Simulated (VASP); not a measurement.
Runs of VASP 6.6.1 on SiGe2. The structure is that of space group P6/mmm (No. 191), or close to it. The cells are those of the table. The cell was generated, and may not be a known phase.

| task | cell | k mesh | cutoff (eV) | gap on the mesh (eV) | pressure (GPa) | relaxed volume (Å³/atom) |
| --- | --- | --- | --- | --- | --- | --- |
| single point | a = 4.664, b = 4.664, c = 2.906 Å, angles 90.0, 90.0, 120.0°, 3 atoms | 6 × 6 × 4 | 520 | none | 0.0 | - |
| single point | a = 3.944, b = 3.944, c = 4.384 Å, angles 90.0, 90.0, 120.0°, 3 atoms | 6 × 6 × 4 | 520 | none | 10.0 | - |
| relaxation of cell and atoms | relaxed from a = 3.944, b = 3.944, c = 4.384 Å, angles 90.0, 90.0, 120.0°, 3 atoms | 6 × 6 × 4 | 600 | none | 0.1 | 18.21 |
| single point | a = 4.777, b = 4.777, c = 2.735 Å, angles 90.0, 90.0, 120.0°, 3 atoms | 6 × 6 × 6 | 520 | none | 0.1 | - |
| single point | a = 4.809, b = 4.809, c = 2.711 Å, angles 90.0, 90.0, 120.0°, 3 atoms | 12 × 12 × 16 | 520 | none | 0.0 | - |
| relaxation of cell and atoms | relaxed from a = 4.777, b = 4.777, c = 2.735 Å, angles 90.0, 90.0, 120.0°, 3 atoms | 12 × 12 × 16 | 600 | none | 0.0 | 18.11 |
| relaxation of cell and atoms | relaxed from a = 4.664, b = 4.664, c = 2.906 Å, angles 90.0, 90.0, 120.0°, 3 atoms | 6 × 6 × 6 | 600 | none | -0.1 | (a) |

Alike in all rows: level PBE; potentials or basis VASP PAW PBE potentials, release 64 (Si, Ge_d); no spin polarisation; smearing gaussian 0.1 eV.

Task: Estimate the missing entries.

Result: (a) 18.13.

Caveats: some runs use coarse meshes; the stress differs along the axes, from -3 to 16 GPa (at least some runs); a cell axis changed by over 15 % at a fixed basis, so the end point is rough (at least some runs).

A k mesh can miss the band edges, and the runs leave out spin-orbit coupling on Ge.

A gap of «none» marks levels without a gap at the run's occupations.

Wall time of the runs with 3 atoms in the input: PBE single point (4 runs), 23 s to 2.5 min each; PBE cell relaxation (3 runs), 3.4 to 11 min each. They ran on one MPI rank of Intel Xeon 6975P-C (Granite Rapids). Launch command: `mpirun -np 1 vasp_std > vasp.out`. The times give a sense of scale, and aren't a controlled comparison. The hosts were shared, so the times are rough.
